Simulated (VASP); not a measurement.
# GaSb in VASP: relaxation of the atoms with PBE+D3(BJ)

Aim: the relaxation of the atoms of GaSb with PBE+D3(BJ).

All numbers are computed with VASP 6.6.1; they aren't measurements. Logs are shortened: lines on timing, memory, paths and dates and some standing lists are left out, and cuts for length are marked.

**1. The cell of the first run**

The cell holds a slab with vacuum, 16 atoms: a = 8.668 Å, b = 8.668 Å, c = 20.423 Å, α = 90.00°, β = 90.00°, γ = 120.00°.

**2. Relaxation of the atoms, PBE+D3(BJ)**

INCAR

```
SYSTEM = GaSb
PREC     = Accurate       ! precision mode
ENCUT    = 520            ! plane-wave cutoff, eV
EDIFF    = 1E-6           ! SCF threshold, eV
ISMEAR   = 0              ! smearing method
SIGMA    = 0.1            ! smearing width, eV
LREAL    = Auto         
LASPH    = .True.         ! aspherical terms in the spheres
NELM     = 60             ! most SCF steps
ALGO     = Normal         ! electronic algorithm
ISIF     = 2              ! what is computed and relaxed
LWAVE    = .False.        ! write WAVECAR
LCHARG   = .False.        ! write CHGCAR
LDIPOL   = .True.       
IDIPOL   = 3            
DIPOL    = 0.5 0.5 0.500
GGA      = PE             ! functional
IVDW     = 12             ! dispersion correction
IBRION   = 2              ! ionic algorithm
NSW      = 90             ! ionic steps
EDIFFG   = -0.03          ! ionic threshold
KPAR     = 2
```

KPOINTS

```
Automatic mesh
0
Gamma
  3 3 1
  0 0 0
```

POSCAR

```
GaSb
1.0
    8.6680824697      0.0000000000      0.0000000000
   -4.3340412349      7.5067796209      0.0000000000
    0.0000000000      0.0000000000     20.4234123123
Sb Ga
8 8
Selective dynamics
Direct
    0.5000000000      0.0000000000      0.3917073150  F F F
    0.5000000000      0.5000000000      0.3917073150  F F F
    0.0000000000      0.0000000000      0.3917073150  F F F
    0.0000000000      0.5000000000      0.3917073150  F F F
    0.6666666667      0.8333333333      0.5649756110  T T T
    0.6666666667      0.3333333333      0.5649756110  T T T
    0.1666666667      0.8333333333      0.5649756110  T T T
    0.1666666667      0.3333333333      0.5649756110  T T T
    0.1666666667      0.8333333333      0.4350243890  F F F
    0.1666666667      0.3333333333      0.4350243890  F F F
    0.6666666667      0.8333333333      0.4350243890  F F F
    0.6666666667      0.3333333333      0.4350243890  F F F
    0.3333333333      0.6666666667      0.6082926850  T T T
    0.3333333333      0.1666666667      0.6082926850  T T T
    0.8333333333      0.6666666667      0.6082926850  T T T
    0.8333333333      0.1666666667      0.6082926850  T T T
```

Potentials or basis: VASP PAW PBE potentials, release 64 (Sb, Ga_d).

The run is started by

```bash
> cat potpaw_PBE.64/Sb/POTCAR potpaw_PBE.64/Ga_d/POTCAR > POTCAR
> mpirun -np 4 vasp_std > vasp.out
```

OUTCAR:

```text
SYSTEM = GaSb
   PREC = Accurate
   ENCUT = 520
   EDIFF = 1E-6
   ISMEAR = 0
   LREAL = Auto
   LASPH = .True.
   NELM = 60
   ISIF = 2
   GGA = PE
   IVDW = 12
   IBRION = 2
   NSW = 90
   EDIFFG = -0.03
 IVDW          = 12

 ion  position               nearest neighbor table
   1  0.500  0.000  0.392-   9 2.65  12 2.65  11 2.65
   2  0.500  0.500  0.392-  10 2.65  11 2.65  12 2.65
   3  0.000  0.000  0.392-  11 2.65  10 2.65   9 2.65
   4  0.000  0.500  0.392-  12 2.65   9 2.65  10 2.65
   5  0.667  0.833  0.565-  15 2.65  11 2.65  13 2.65  16 2.65
   6  0.667  0.333  0.565-  16 2.65  12 2.65  14 2.65  15 2.65
   7  0.167  0.833  0.565-  13 2.65   9 2.65  15 2.65  14 2.65
   8  0.167  0.333  0.565-  14 2.65  10 2.65  16 2.65  13 2.65
   9  0.167  0.833  0.435-   1 2.65   4 2.65   7 2.65   3 2.65
  10  0.167  0.333  0.435-   2 2.65   3 2.65   8 2.65   4 2.65
  11  0.667  0.833  0.435-   3 2.65   2 2.65   5 2.65   1 2.65
  12  0.667  0.333  0.435-   4 2.65   1 2.65   6 2.65   2 2.65
  13  0.333  0.667  0.608-   7 2.65   5 2.65   8 2.65
  14  0.333  0.167  0.608-   8 2.65   6 2.65   7 2.65
  15  0.833  0.667  0.608-   5 2.65   7 2.65   6 2.65
  16  0.833  0.167  0.608-   6 2.65   8 2.65   5 2.65
[... 7 lines left out ...]
 A1 = (   8.6680824697,   0.0000000000,   0.0000000000)
 A2 = (  -4.3340412349,   7.5067796209,   0.0000000000)
 A3 = (   0.0000000000,   0.0000000000,  20.4234123123)

Analysis of symmetry for initial positions (statically):
=====================================================================
 Subroutine PRICEL returns following result:

  LATTYP: Found a hexagonal cell.
 ALAT       =     4.3340412348
 C/A-ratio  =     4.7123253346
[... 12 lines left out ...]
 Subroutine GETGRP returns: Found  6 space group operations
 (whereof  6 operations were pure point group operations)
 out of a pool of 24 trial point group operations.

The static configuration has the point symmetry C_3v.

Analysis of symmetry for dynamics (positions and initial velocities):
=====================================================================
 Subroutine PRICEL returns following result:

  LATTYP: Found a hexagonal cell.
 ALAT       =     4.3340412348
 C/A-ratio  =     4.7123253346
[... 12 lines left out ...]
 Subroutine GETGRP returns: Found  6 space group operations
 (whereof  6 operations were pure point group operations)
 out of a pool of 24 trial point group operations.

The dynamic configuration has the point symmetry C_3v.

Analysis of constrained symmetry for selective dynamics:
=====================================================================
 Subroutine PRICEL returns following result:

  LATTYP: Found a hexagonal cell.
 ALAT       =     4.3340412348
 C/A-ratio  =     4.7123253346
[... 116 lines left out ...]
   IMIX   =      4    mixing-type and parameters
     AMIX     =   0.40;   BMIX     =  1.00
     AMIX_MAG =   1.60;   BMIX_MAG =  1.00
  volume/ion in A,a.u.               =      83.06       560.51
  Fermi-wavevector in a.u.,A,eV,Ry     =   0.780478  1.474890  8.287933  0.609146
  Thomas-Fermi vector in A             =   1.883798
   LORBIT       =      0    0 simple, 1 ext, 2 COOP (PROOUT), +10 PAW based schemes
   GGA     = PE    functional components
   LHFCALC =     F    Hartree Fock is set to
   AEXX    =    0.0000 exact exchange contribution
   IVDW    =    12    specifies the selected vdW correction
   LEPSILON=     F    determine dielectric tensor
   LRPA    =     F    only Hartree local field effects (RPA)
 conjugate gradient relaxation of ions
 non-spin polarized calculation
 Gauss-broadening in eV      SIGMA  =   0.10
  energy-cutoff  :      520.00
  volume of cell :     1328.94
 maximum number of plane-waves:     35798
   NGX = 33   NGY = 33   NGZ = 75

--------------------------------------- Ionic step        1  -------------------------------------------

 number of electron     144.0000017 magnetization

 Free energy of the ion-electron system (eV)
  ---------------------------------------------------
  ext. energy  EPLUGINS =         0.00000000
  ---------------------------------------------------
  free energy    TOTEN  =       -53.62268245 eV

  energy without entropy =      -53.59733543  energy(sigma->0) =      -53.61000894

------------------------ aborting loop because EDIFF is reached ----------------------------------------

 Edisp (eV)   -3.60437

 E8    (eV) :    -1.7658
[... 147 lines left out ...]
  FREE ENERGIE OF THE ION-ELECTRON SYSTEM (eV)
  ---------------------------------------------------
  free  energy   TOTEN  =       -57.4112918763 eV

  energy  without entropy=      -57.3843113216  energy(sigma->0) =      -57.39780160

[... ionic steps 4 to 9 ...]

--------------------------------------- Ionic step       10  -------------------------------------------

 number of electron     144.0000052 magnetization

------------------------ aborting loop because EDIFF is reached ----------------------------------------
[... 103 lines left out ...]
--------------------------------------- Ionic step       12  -------------------------------------------

 number of electron     144.0000014 magnetization

 dipolmoment           0.000000      0.000000     -0.484093 electrons x Angstroem

 Free energy of the ion-electron system (eV)
  ---------------------------------------------------
  ext. energy  EPLUGINS =         0.00000000
  ---------------------------------------------------
  free energy    TOTEN  =       -53.89169530 eV

  energy without entropy =      -53.86687245  energy(sigma->0) =      -53.87928387

 E-fermi :  -1.0567     XC(G=0):  -3.8148

 val. band max:       -1.0801472053   @ k =   0.0000   0.0000   0.0000
 cond. band min:      -1.0300878993   @ k =   0.3333   0.3333   0.0000
 fundamental gap:      0.0500593060
 Fermi energy:        -1.0566793279

 k-point     1 :       0.0000    0.0000    0.0000
  band No.  band energies     occupation
      1     -16.6124      2.00000
      2     -16.5993      2.00000
      3     -16.5993      2.00000
      4     -16.5993      2.00000
      5     -16.5825      2.00000
      6     -16.5825      2.00000
[... 250 lines left out ...]
     83       2.1166      0.00000
     84       2.1714      0.00000
 [bands above 84 left out]

------------------------ aborting loop because EDIFF is reached ----------------------------------------

 vacuum level on the upper side and lower side of the slab       (xc-potential included)        -0.660         0.653

 Edisp (eV)   -3.53972

 E8    (eV) :    -1.7303

  FORCE on cell =-STRESS in cart. coord.  units (eV):
  Direction    XX          YY          ZZ          XY          YZ          ZX
  --------------------------------------------------------------------------------------
  -------------------------------------------------------------------------------------
  Total       0.34393     0.34393    -0.72074    -0.00000     0.00000     0.00000
  in kB       0.41464     0.41464    -0.86893    -0.00000     0.00000     0.00000
  external pressure =       -0.01 kB  Pullay stress =        0.00 kB
[... 31 lines left out ...]
  FREE ENERGIE OF THE ION-ELECTRON SYSTEM (eV)
  ---------------------------------------------------
  free  energy   TOTEN  =       -57.4314119338 eV

  energy  without entropy=      -57.4065890816  energy(sigma->0) =      -57.41900051

 reached required accuracy - stopping structural energy minimisation

 vacuum level on the upper side and lower side of the slab         2.456         3.803
```

OSZICAR:

```text
N       E                     dE             d eps       ncg     rms          rms(c)
DAV:   1     0.102485743822E+04    0.10249E+04   -0.57993E+04   636   0.147E+03
DAV:   2     0.584562750236E+02   -0.96640E+03   -0.93316E+03   668   0.334E+02
DAV:   3    -0.476772826183E+02   -0.10613E+03   -0.10336E+03   574   0.119E+02
[... 155 lines left out ...]
DAV:   3    -0.538916855260E+02    0.14360E-02   -0.34460E-03   638   0.261E-01    0.314E-02
DAV:   4    -0.538917036143E+02   -0.18088E-04   -0.45155E-04   680   0.646E-02    0.210E-02
DAV:   5    -0.538916963594E+02    0.72549E-05   -0.22543E-05   608   0.185E-02    0.989E-03
DAV:   6    -0.538916949766E+02    0.13828E-05   -0.68769E-06   496   0.995E-03    0.230E-03
DAV:   7    -0.538916952982E+02   -0.32162E-06   -0.13472E-06   332   0.675E-03
  12 F= -.57431412E+02 E0= -.57419001E+02  d E =-.779351E-03
```

CONTCAR:

```text
GaSb
   1.00000000000000
     8.6680824696999998    0.0000000000000000    0.0000000000000000
    -4.3340412348999999    7.5067796208999997    0.0000000000000000
     0.0000000000000000    0.0000000000000000   20.4234123123000018
  Sb              Ga
     8     8
[... 15 lines left out ...]
     0.3333333332999970    0.1666666667000030    0.6105307342069290   T   T   T
     0.8333333332999970    0.6666666667000030    0.6105307342069290   T   T   T
     0.8333333332999970    0.1666666667000030    0.6105307342069290   T   T   T

  0.00000000E+00  0.00000000E+00  0.00000000E+00
  0.00000000E+00  0.00000000E+00  0.00000000E+00
  0.00000000E+00  0.00000000E+00  0.00000000E+00
  0.00000000E+00  0.00000000E+00  0.00000000E+00
  0.00000000E+00  0.00000000E+00  0.00000000E+00
  0.00000000E+00  0.00000000E+00  0.00000000E+00
[... 8 lines left out ...]
  0.00000000E+00  0.00000000E+00  0.00000000E+00
  0.00000000E+00  0.00000000E+00  0.00000000E+00
```

It took 32 min on 4 MPI ranks of Intel Xeon Platinum 8259CL at 2.50GHz (Skylake/Cascade Lake), shared host; peak memory 0.89 GiB.

What came out:

```yaml
Free_energy: -57.4314 eV
Energy_gained_by_relaxing: 12.8 meV/atom
Ionic_steps: 12
Band_gap_on_the_k_mesh: 0.05 eV
Dispersion_energy_per_atom: -0.221 eV
```

The path:
| step | energy change (eV) | largest force on free atoms (eV/Å) | pressure (GPa) |
| --- | --- | --- | --- |
| 1 | 0.0000 | 0.8138 | 0.11 |
| 2 | -0.1143 | 0.4974 | 0.12 |
| 3 | -0.1842 | 0.0973 | 0.16 |
| 4 | -0.1865 | 0.0761 | 0.18 |
| 5 | -0.1873 | 0.0817 | 0.20 |
| 6 | -0.1874 | 0.0831 | 0.20 |
| 7 | -0.1894 | 0.0783 | 0.19 |
| 8 | -0.1947 | 0.0680 | 0.16 |
| 9 | -0.2017 | 0.0452 | 0.08 |
| 10 | -0.2000 | 0.0447 | -0.05 |
| 11 | -0.2036 | 0.0400 | 0.02 |
| 12 | -0.2044 | 0.0122 | 0.00 |

Final structure:
```
CELL_PARAMETERS angstrom
8.66808 0.00000 0.00000
-4.33404 7.50678 0.00000
0.00000 0.00000 20.42341
ATOMIC_POSITIONS crystal
Sb 0.50000 0.00000 0.39171
Sb 0.50000 0.50000 0.39171
Sb 0.00000 0.00000 0.39171
Sb 0.00000 0.50000 0.39171
Sb 0.66667 0.83333 0.57243
Sb 0.66667 0.33333 0.57243
Sb 0.16667 0.83333 0.57243
Sb 0.16667 0.33333 0.57243
Ga 0.16667 0.83333 0.43502
Ga 0.16667 0.33333 0.43502
Ga 0.66667 0.83333 0.43502
Ga 0.66667 0.33333 0.43502
Ga 0.33333 0.66667 0.61053
Ga 0.33333 0.16667 0.61053
Ga 0.83333 0.66667 0.61053
Ga 0.83333 0.16667 0.61053
```

Caveat: semilocal functionals underestimate gaps, and a narrow one can read as zero; spin-orbit coupling is left out, which moves the levels of the heavy elements.
